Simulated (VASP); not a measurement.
Wanted: the native input for a VASP 6.6.1 run.

| Quantity | Value |
| --- | --- |
| Task | single point |
| Functional | PBE |
| Potentials or basis | VASP PAW PBE potentials, release 64 (Cd, Sb, O) |
| Cutoff | 600 eV |
| k mesh | 3 × 3 × 3 |
| Occupations | gaussian, width 0.15 eV |
| Spin | no spin polarisation |
| Dipole correction | no |
| Further INCAR settings | ALGO = Normal; EDIFF = 1e-06; NBANDS = 32 |

The structure of CdSb2O4 lies in POSCAR:

```
CdSb2O4
1.0
    5.8970011954      0.0000000029      0.0000000000
   -2.9485006002      5.1069528399      0.0000000000
    0.0000000000      0.0000000000      5.5073715936
Cd Sb O
1 2 4
Direct
    0.0000000000      0.0000000000      0.5000000000
    0.3333333333      0.6666666667      0.5000000000
    0.6666666667      0.3333333333      0.5000000000
    0.3333333333      0.6666666667      0.8776147452
    0.6666666667      0.3333333333      0.8776147452
    0.6666666667      0.3333333333      0.1223852548
    0.3333333333      0.6666666667      0.1223852548
```

The cell was generated, and may not be a known phase.

These files were run (other wordings do the same):

INCAR

```
PREC = Accurate
ENCUT = 600
EDIFF = 1E-6
ISMEAR = 0
SIGMA = 0.15
LREAL = F
LASPH = T
NELM = 120
ALGO = Normal
ISIF = 2
LWAVE = F
LCHARG = T
GGA = PE
LELF = T
LVHAR = T
NBANDS = 32
GGA_COMPAT = F
```

KPOINTS

```
Automatic mesh
0
Gamma
  3 3 3
```

Potentials or basis: VASP PAW PBE potentials, release 64 (Cd, Sb, O).

Launch:

```sh
$ cat potpaw_PBE.64/Cd/POTCAR potpaw_PBE.64/Sb/POTCAR potpaw_PBE.64/O/POTCAR > POTCAR
$ mpirun -np 1 vasp_std > vasp.out
```

Results of the run:

```
Pressure               : 0.0 GPa
Largest force          : 0.289 eV/Å
Band gap on the k mesh : zero (bands 23 and 24 overlap by 1.29 eV)
```

Caveat: the k points lie up to 0.41 Å⁻¹ apart, too coarse for converged energies and pressures of a metal; spin-orbit coupling is left out, which moves the levels of the heavy elements.

It took 50 s on 1 thread of Intel Xeon 8481C, on a shared host, peak memory 0.33 GiB.
